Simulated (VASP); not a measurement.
# MgO in VASP: single point with PBE+D3(BJ)

Aim: the single point of MgO with PBE+D3(BJ).

All numbers are computed with VASP 6.6.1; they aren't measurements. Logs are shortened: lines on timing, memory, paths and dates and some standing lists are left out, and cuts for length are marked.

### Step 1. The cell of the first run

The cell holds a slab with vacuum, 4 atoms: a = 3.295 Å, b = 3.295 Å, c = 17.500 Å, α = 90.00°, β = 90.00°, γ = 120.00°.

### Step 2. Single point, PBE+D3(BJ) (layers slid over each other)

Input file INCAR:

```
ALGO = Normal ; DIPOL = 0.5 0.5 0.371
EDIFF = 1E-6 ; ENCUT = 520
GGA = PE ; GGA_COMPAT = False
IDIPOL = 3 ; ISIF = 2
ISMEAR = 0 ; IVDW = 12
LASPH = True ; LCHARG = True
LDIPOL = True ; LELF = True
LREAL = False ; LVACPOTAV = True
LVHAR = True ; LWAVE = False
NBANDS = 16 ; NELM = 120
NELMDL = -8 ; PREC = Accurate
SIGMA = 0.05
```

Input file KPOINTS:

```
k-points
0
Gamma
  9 9 1
```

Input file POSCAR:

```
MgO
1.0
    3.2945171183      0.0000000000      0.0000000000
   -1.6472585592      2.8531355176      0.0000000000
    0.0000000000      0.0000000000     17.5000000000
Mg O
2 2
Direct
    0.3333333333      0.6666666667      0.2571428571
    0.8333333333      1.0000000000      0.4857142857
    0.6666666667      0.3333333333      0.2571428571
    0.5000000000      1.3333333333      0.4857142857
```

Potentials or basis: VASP PAW PBE potentials, release 64 (Mg, O).

Run with:

```bash
> cat potpaw_PBE.64/Mg/POTCAR potpaw_PBE.64/O/POTCAR > POTCAR
> mpirun -np 1 vasp_std > vasp.out
```

OUTCAR:

```text
EDIFF = 1E-6
   ENCUT = 520
   GGA = PE
   ISIF = 2
   ISMEAR = 0
   IVDW = 12
   LASPH = True
   LREAL = False
   NELM = 120
   NELMDL = -8
   PREC = Accurate
 IVDW          = 12

 ion  position               nearest neighbor table
   1  0.333  0.667  0.257-   3 1.90   3 1.90   3 1.90
   2  0.833  0.000  0.486-   4 1.90   4 1.90   4 1.90
   3  0.667  0.333  0.257-   1 1.90   1 1.90   1 1.90
   4  0.500  0.333  0.486-   2 1.90   2 1.90   2 1.90

  LATTYP: Found a hexagonal cell.
 ALAT       =     3.2945171183
 C/A-ratio  =     5.3118558416

  Lattice vectors:

 A1 = (   3.2945171183,   0.0000000000,   0.0000000000)
 A2 = (  -1.6472585592,   2.8531355176,   0.0000000000)
 A3 = (   0.0000000000,   0.0000000000,  17.5000000000)

Analysis of symmetry for initial positions (statically):
=====================================================================
 Subroutine PRICEL returns:
 Original cell was already a primitive cell.

 Routine SETGRP: Setting up the symmetry group for a
 hexagonal supercell.

 Subroutine GETGRP returns: Found  2 space group operations
 (whereof  1 operations were pure point group operations)
 out of a pool of 24 trial point group operations.

The static configuration has the point symmetry C_1 .
 The point group associated with its full space group is S_2 .

Analysis of symmetry for dynamics (positions and initial velocities):
=====================================================================
 Subroutine PRICEL returns:
 Original cell was already a primitive cell.

 Routine SETGRP: Setting up the symmetry group for a
 hexagonal supercell.

 Subroutine GETGRP returns: Found  2 space group operations
 (whereof  1 operations were pure point group operations)
 out of a pool of 24 trial point group operations.

The dynamic configuration has the point symmetry C_1 .
 The point group associated with its full space group is S_2 .

 Subroutine INISYM returns: Found  2 space group operations
 (whereof  1 operations are pure point group operations),
 and found     1 'primitive' translations

----------------------------------------------------------------------------------------

                                     Primitive cell

  volume of cell :     164.4948

  direct lattice vectors                    reciprocal lattice vectors
     3.294517118  0.000000000  0.000000000     0.303534620  0.175245794  0.000000000
    -1.647258559  2.853135518  0.000000000     0.000000000  0.350491589  0.000000000
     0.000000000  0.000000000 17.500000000     0.000000000  0.000000000  0.057142857

  length of vectors
     3.294517118  3.294517118 17.500000000     0.350491589  0.350491589  0.057142857

  position of ions in fractional coordinates (direct lattice)
     0.333333333  0.666666667  0.257142857
     0.833333333  0.000000000  0.485714286
     0.666666667  0.333333333  0.257142857
     0.500000000  0.333333333  0.485714286

  ion indices of the primitive-cell ions
   primitive index   ion index
                 1           1
                 2           2
                 3           3
                 4           4

----------------------------------------------------------------------------------------

 KPOINTS: k-points

Automatic generation of k-mesh.
 Grid dimensions read from file:
 generate k-points for:    9    9    1

 Generating k-lattice:

  Cartesian coordinates                     Fractional coordinates (reciprocal lattice)
     0.033726069  0.019471755  0.000000000     0.111111111 -0.000000000  0.000000000
     0.000000000  0.038943510  0.000000000     0.000000000  0.111111111  0.000000000
     0.000000000  0.000000000  0.057142857     0.000000000  0.000000000  1.000000000

  Length of vectors
     0.038943510  0.038943510  0.057142857

  Shift w.r.t. Gamma in fractional coordinates (k-lattice)
     0.000000000  0.000000000  0.000000000

 Subroutine IBZKPT returns following result:
 ===========================================

 Found     41 irreducible k-points:

 Following reciprocal coordinates:
            Coordinates               Weight
  0.000000  0.000000  0.000000      1.000000
  0.111111 -0.000000  0.000000      2.000000
  0.000000  0.111111  0.000000      2.000000
 -0.111111  0.111111  0.000000      2.000000
  0.222222 -0.000000  0.000000      2.000000
  0.000000  0.222222  0.000000      2.000000
[... 16 lines left out ...]
  0.333333  0.111111  0.000000      2.000000
 -0.111111  0.444444  0.000000      2.000000
 [... further k-points ...]
   k-points           NKPTS =     41   k-points in BZ     NKDIM =     41   number of bands    NBANDS=     16
   number of dos      NEDOS =    301   number of ions     NIONS =      4
   total plane-waves  NPLWV = 109760
   dimension x,y,z NGX =    28 NGY =   28 NGZ =  140
   dimension x,y,z NGXF=    56 NGYF=   56 NGZF=  280
   ions per type =               2   2
   NGX,Y,Z   is equivalent  to a cutoff of  14.13, 14.13, 13.30 a.u.
   NGXF,Y,Z  is equivalent  to a cutoff of  28.26, 28.26, 26.60 a.u.
 SYSTEM =  unknown system
   PREC   = accura    normal or accurate (medium, high low for compatibility)
   ISTART =      0    job   : 0-new  1-cont  2-samecut
   ICHARG =      2    charge: 1-file 2-atom 10-const
   ISPIN  =      1    spin polarized calculation?
   LNONCOLLINEAR =      F non collinear calculations
   LSORBIT =      F    spin-orbit coupling
   LASPH  =      T    aspherical Exc in radial PAW
   ENCUT  =  520.0 eV  38.22 Ry    6.18 a.u.   6.13  6.13 32.54*2*pi/ulx,y,z
   NELM   =    120;   NELMIN=  2; NELMDL= -8     # of ELM steps
   EDIFF  = 0.1E-05   stopping-criterion for ELM
   LREAL  =      F    real-space projection
   EDIFFG = 0.1E-04   stopping-criterion for IOM
   NSW    =      0    number of steps for IOM
   IBRION =     -1    ionic relax: 0-MD 1-quasi-New 2-CG
   NFREE  =      0    steps in history (QN), initial steepest desc. (CG)
   ISIF   =      2    stress and relaxation
   ISYM   =      2    0-nonsym 1-usesym 2-fastsym
   POTIM  = 0.5000    time-step for ionic-motion
   TEBEG  =    0.0;   TEEND  =   0.0 temperature during run
   PSTRESS=    0.0 pullay stress
   NELECT =      16.0000    total number of electrons
   NUPDOWN=      -1.0000    fix difference up-down
   EMIN   =  10.00;   EMAX   =-10.00  energy-range for DOS
   EFERMI =   0.00;   METHOD = LEGACY
   ISMEAR =     0;   SIGMA  =   0.05  broadening in eV -4-tet -1-fermi 0-gaus
   EFERMI_NEDOS =   21; number of points for ismear=-14 and -15
   IALGO  =     38    algorithm
   IMIX   =      4    mixing-type and parameters
     AMIX     =   0.40;   BMIX     =  1.00
     AMIX_MAG =   1.60;   BMIX_MAG =  1.00
  volume/ion in A,a.u.               =      41.12       277.52
  Fermi-wavevector in a.u.,A,eV,Ry     =   0.752889  1.422753  7.712344  0.566841
  Thomas-Fermi vector in A             =   1.850203
   LORBIT       =      0    0 simple, 1 ext, 2 COOP (PROOUT), +10 PAW based schemes
   GGA     = PE    functional components
   LHFCALC =     F    Hartree Fock is set to
   AEXX    =    0.0000 exact exchange contribution
   IVDW    =    12    specifies the selected vdW correction
   LEPSILON=     F    determine dielectric tensor
   LRPA    =     F    only Hartree local field effects (RPA)
 non-spin polarized calculation
 Gauss-broadening in eV      SIGMA  =   0.05
  energy-cutoff  :      520.00
  volume of cell :      164.49
 maximum number of plane-waves:      4470
 NGX is ok and might be reduce to    28
   NGX = 13   NGY = 13   NGZ = 65

 dipolmoment           0.000000      0.000000     -0.000001 electrons x Angstroem

 number of electron      15.9999997 magnetization

 dipolmoment           0.000000      0.000000      0.000000 electrons x Angstroem

 Free energy of the ion-electron system (eV)
  ---------------------------------------------------
  ext. energy  EPLUGINS =         0.00000000
  ---------------------------------------------------
  free energy    TOTEN  =       -21.96882831 eV

  energy without entropy =      -21.96882831  energy(sigma->0) =      -21.96882831

 E-fermi :  -3.2696     XC(G=0):  -3.8227

 val. band max:       -3.5669515335   @ k =   0.3333   0.3333   0.0000
 cond. band min:      -0.6686410935   @ k =   0.0000   0.0000   0.0000
 fundamental gap:      2.8983104400
 Fermi energy:        -3.2695680194

 k-point     1 :       0.0000    0.0000    0.0000
  band No.  band energies     occupation
      1     -19.0222      2.00000
      2     -19.0020      2.00000
      3      -4.8965      2.00000
      4      -4.3635      2.00000
      5      -3.9973      2.00000
      6      -3.9937      2.00000
[... 8 lines left out ...]
     15       4.9100      0.00000
     16       7.6513      0.00000

 k-point     2 :       0.1111   -0.0000    0.0000
  band No.  band energies     occupation
      1     -18.9756      2.00000
      2     -18.9563      2.00000
      3      -4.8017      2.00000
      4      -4.3522      2.00000
      5      -4.3243      2.00000
      6      -4.2299      2.00000
[... 8 lines left out ...]
     15       5.1128      0.00000
     16       7.8543      0.00000

 k-point     3 :       0.0000    0.1111    0.0000
  band No.  band energies     occupation
      1     -18.9756      2.00000
      2     -18.9562      2.00000
      3      -4.8017      2.00000
      4      -4.3479      2.00000
      5      -4.3311      2.00000
      6      -4.2308      2.00000
[... 8 lines left out ...]
     15       5.1105      0.00000
     16       7.8602      0.00000
[... 362 lines left out ...]
 k-point    23 :       0.3333    0.1111    0.0000
  band No.  band energies     occupation
      1     -18.6420      2.00000
      2     -18.6295      2.00000
      3      -5.7886      2.00000
      4      -5.7065      2.00000
      5      -4.3717      2.00000
      6      -4.3459      2.00000
[... 8 lines left out ...]
     15       6.0802      0.00000
     16       6.5752      0.00000

 k-point    24 :      -0.1111    0.4444    0.0000
  band No.  band energies     occupation
      1     -18.6422      2.00000
      2     -18.6292      2.00000
      3      -5.7977      2.00000
      4      -5.7035      2.00000
      5      -4.3676      2.00000
      6      -4.3468      2.00000
[... 8 lines left out ...]
     15       6.0675      0.00000
     16       6.8441      0.00000

 [... further k-points ...]

------------------------ aborting loop because EDIFF is reached ----------------------------------------

 Edisp (eV)   -0.43098

 E8    (eV) :    -0.1742

  FORCE on cell =-STRESS in cart. coord.  units (eV):
  Direction    XX          YY          ZZ          XY          YZ          ZX
  --------------------------------------------------------------------------------------
  -------------------------------------------------------------------------------------
  Total      -0.16542    -0.19507    -0.32688     0.06078     0.04720    -0.07028
  in kB      -1.61120    -1.89994    -3.18376     0.59198     0.45968    -0.68451
  external pressure =       -2.23 kB  Pullay stress =        0.00 kB

 VOLUME and BASIS-vectors are now :
 -----------------------------------------------------------------------------
  energy-cutoff  :      520.00
  volume of cell :      164.49
      direct lattice vectors                 reciprocal lattice vectors
     3.294517118  0.000000000  0.000000000     0.303534620  0.175245794  0.000000000
    -1.647258559  2.853135518  0.000000000     0.000000000  0.350491589  0.000000000
     0.000000000  0.000000000 17.500000000     0.000000000  0.000000000  0.057142857

 POSITION                                       TOTAL-FORCE (eV/Angst)
 -----------------------------------------------------------------------------------
     -0.00000      1.90209      4.50000        -0.002610     -0.007666      0.082438
      2.74543      0.00000      8.50000         0.002610      0.007666     -0.082438
      1.64726      0.95105      4.50000         0.020247     -0.004323     -0.012849
      1.09817      0.95105      8.50000        -0.020247      0.004323      0.012849
 -----------------------------------------------------------------------------------
    total drift:                                0.000022     -0.000022      0.000012

  FREE ENERGIE OF THE ION-ELECTRON SYSTEM (eV)
  ---------------------------------------------------
  free  energy   TOTEN  =       -22.3998087595 eV

  energy  without entropy=      -22.3998087595  energy(sigma->0) =      -22.39980876

 vacuum level on the upper side and lower side of the slab         1.884         1.883
```

Run time: 2.3 min. Hardware: 1 thread of Intel Xeon 8481C, shared host; peak memory 0.38 GiB.

Results:

- Free energy: -22.3998 eV
- Largest force: 0.083 eV/Å
- Band gap on the k mesh: 2.90 eV (least direct gap 3.32 eV)
- Dispersion energy per atom: -0.108 eV

Forces in eV/Å, atoms in the order of the input:
```
Mg  -0.003 -0.008  0.082
Mg   0.003  0.008 -0.082
O    0.020 -0.004 -0.013
O   -0.020  0.004  0.013
```

Caveat: the cell differs from its parent crystal (layers slid over each other).
